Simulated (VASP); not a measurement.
A run of VASP 6.6.1:

The input INCAR:

```
SYSTEM = Si
PREC     = Accurate       ! precision mode
ENCUT    = 520            ! plane-wave cutoff, eV
EDIFF    = 1E-7           ! SCF threshold, eV
ISMEAR   = 0              ! smearing method
SIGMA    = 0.05           ! smearing width, eV
LREAL    = Auto         
LASPH    = .TRUE.         ! aspherical terms in the spheres
NELM     = 60             ! most SCF steps
ALGO     = Normal         ! electronic algorithm
ISIF     = 2              ! what is computed and relaxed
LWAVE    = .FALSE.        ! write WAVECAR
LCHARG   = .TRUE.         ! write CHGCAR
GGA      = PE             ! functional
LELF     = .TRUE.         ! ELF
LVHAR    = .TRUE.       
NBANDS   = 48             ! bands
```

Contents of KPOINTS:

```
regular mesh
0
G
  2 2 2
  0 0 0
```

Contents of POSCAR:

```
Si
1.0
    0.0000000000      5.4300000000      5.4300000000
    5.4300000000      0.0000000000      5.4300000000
    5.4300000000      5.4300000000      0.0000000000
Si
17
Direct
    0.0391611418     -0.0129613260     -0.0135353591
    0.1395372007      0.1225136280      0.1219079190
   -0.0034802947      0.0167287293      0.4929373849
    0.1395588398      0.1224864641      0.6151695212
   -0.0035031308      0.4935412523      0.0161237569
    0.1395409761      0.6157439227      0.1219054328
   -0.0034757827      0.4935155617      0.4929358195
    0.0508197974      0.6498319521      0.6492196133
    0.5112503683      0.0024494475      0.0019321363
    0.6651669429      0.1116934622      0.1111689687
    0.5112749540      0.0024397790      0.4835635359
    0.6229685083      0.1600996317      0.6080657459
    0.5112552486      0.4840904236      0.0019278085
    0.6229596685      0.6085834254      0.1595933702
    0.4337047882      0.5221764273      0.5216710866
    0.6229695212      0.6085883057      0.6080684162
    0.6197726519      0.7934879374      0.7929892265
```

Potentials or basis: VASP PAW PBE potentials, release 64 (Si).

Launch:

```bash
$ cat potpaw_PBE.64/Si/POTCAR > POTCAR
$ mpirun -np 1 vasp_std > vasp.out
```

Hardware: 1 thread of AMD EPYC 9R45 96-Core Processor (Zen 5), with other jobs on the host.

How long does it take, and how much memory?

Run time: 3.2 min on 1 thread of AMD EPYC 9R45 96-Core Processor (Zen 5) (shared host), peak memory 0.44 GiB. Counts: scf iterations 15, k points 8.
